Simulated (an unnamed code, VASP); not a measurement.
## Two plane-wave programs on Be3N2

Contents of INCAR:

```
PREC = Accurate
ENCUT = 600
EDIFF = 1E-6
ISMEAR = 0
SIGMA = 0.02
LREAL = False
LASPH = True
NELM = 120
ALGO = Normal
ISIF = 2
LWAVE = False
LCHARG = False
NBANDS = 27
GGA_COMPAT = False
```

The input KPOINTS:

```
Automatic mesh
0
Gamma
  9 9 4
```

POSCAR

```
Be3N2
1.0
    2.8111349781     -0.0000000029      0.0000000000
   -1.4055674866      2.4345143059      0.0000000000
    0.0000000000      0.0000000000      9.6113017570
Be N
6 4
Direct
    0.3333333333      0.6666666667      0.0780890342
    0.6666666667      0.3333333333      0.5780890342
    0.6666666667      0.3333333333      0.9219109658
    0.3333333333      0.6666666667      0.4219109658
    0.0000000000      0.0000000000      0.2500000000
    0.0000000000      0.0000000000      0.7500000000
    0.0000000000      0.0000000000      0.0000000000
    0.0000000000      0.0000000000      0.5000000000
    0.3333333333      0.6666666667      0.2500000000
    0.6666666667      0.3333333333      0.7500000000
```

Input for the unnamed code:

```yaml
crystal:
  lattice:
    - [2.8111349781, -2.9e-09, 0.0]
    - [-1.4055674866, 2.4345143059, 0.0]
    - [0.0, 0.0, 9.611301757]
  atoms:
    - { symbol: Be, position: [0.3333333333, 0.6666666667, 0.0780890342] }
    - { symbol: Be, position: [0.6666666667, 0.3333333333, 0.5780890342] }
    - { symbol: Be, position: [0.6666666667, 0.3333333333, 0.9219109658] }
    - { symbol: Be, position: [0.3333333333, 0.6666666667, 0.4219109658] }
    - { symbol: Be, position: [0.0, 0.0, 0.25] }
    - { symbol: Be, position: [0.0, 0.0, 0.75] }
    - { symbol: "N", position: [0.0, 0.0, 0.0] }
    - { symbol: "N", position: [0.0, 0.0, 0.5] }
    - { symbol: "N", position: [0.3333333333, 0.6666666667, 0.25] }
    - { symbol: "N", position: [0.6666666667, 0.3333333333, 0.75] }
basis:
  ecutwfc: 420
kpoints:
  mp_grid: { grid: [9, 9, 4] }
  band_path:
    path:
      - [[0.0, 0.0, 0.0], [0.5, 0.0, 0.0], [0.33333333, 0.33333333, 0.0], [0.0, 0.0, 0.0], [0.0, 0.0, 0.5], [0.5, 0.0, 0.5], [0.33333333, 0.33333333, 0.5], [0.0, 0.0, 0.5]]
      - [[0.5, 0.0, 0.5], [0.5, 0.0, 0.0]]
      - [[0.33333333, 0.33333333, 0.5], [0.33333333, 0.33333333, 0.0]]
    npoints: 10
hamiltonian:
  xc: lda
  pseudopotentials: { kind: paw, paw: { folder: soft_1 } }
scf:
  occupations: { method: gaussian, width: 0.02 }
  n_extra_bands: 11
output:
  forces: true
  stress: true
  eigenvalues: true
```

Alike in both runs: task single point; functional LDA; k mesh 9 × 9 × 4; occupations gaussian, width 0.02 eV; no spin polarisation.

```csv
,VASP,unnamed code
version,VASP 6.6.1,unnamed code
potentials or method,"VASP PAW LDA potentials, release 64 (Be, N)","scalar-relativistic, plane waves, PAW"
plane-wave cutoff (eV),600,420
valence electrons in the cell,32,32
```

The unnamed code gave:

| Quantity | Value |
| --- | --- |
| gap on the k mesh at the Fermi level (eV) | 3.50 |
| least direct gap on the mesh (eV) | 4.81 |
| pressure (GPa) | 0.0 |
| traceless stress, the component that is largest in VASP (GPa) | 0.00 |
| rms of the force components (eV/Å) | 0.000 |

Task: Estimate VASP's values.

Result: gap on the k mesh at the Fermi level (eV): 3.49; least direct gap on the mesh (eV): 4.80; pressure (GPa): 0.4; traceless stress, the component that is largest in VASP (GPa): -0.06; rms of the force components (eV/Å): 0.004.

The unnamed code warns that its potentials were made for another functional, while VASP's fit it. LDA's correlation is that of Perdew and Zunger in VASP and of Perdew and Wang (1992) in the unnamed code. Atom by atom the forces differ by 0.004 eV/Å (rms over components).

Run times:

|  | unnamed code | VASP |
| --- | --- | --- |
| wall time | 1.4 s | not given |
| run on | 8 threads | 1 core |
| processor | Arm Neoverse V1 | Intel Xeon (Emerald Rapids) |
| launch command | `dft run input.yaml --threads 8 --pin off --max-ram 22528MiB --backend cpu --events-out ev --progress --plain --runs-dir out` | `mpirun -np 1 vasp_std > vasp.out` |

Each run was timed once on a host shared with other jobs, which can slow it. A run may also have computed things that aren't shown. The unnamed code was a development build.
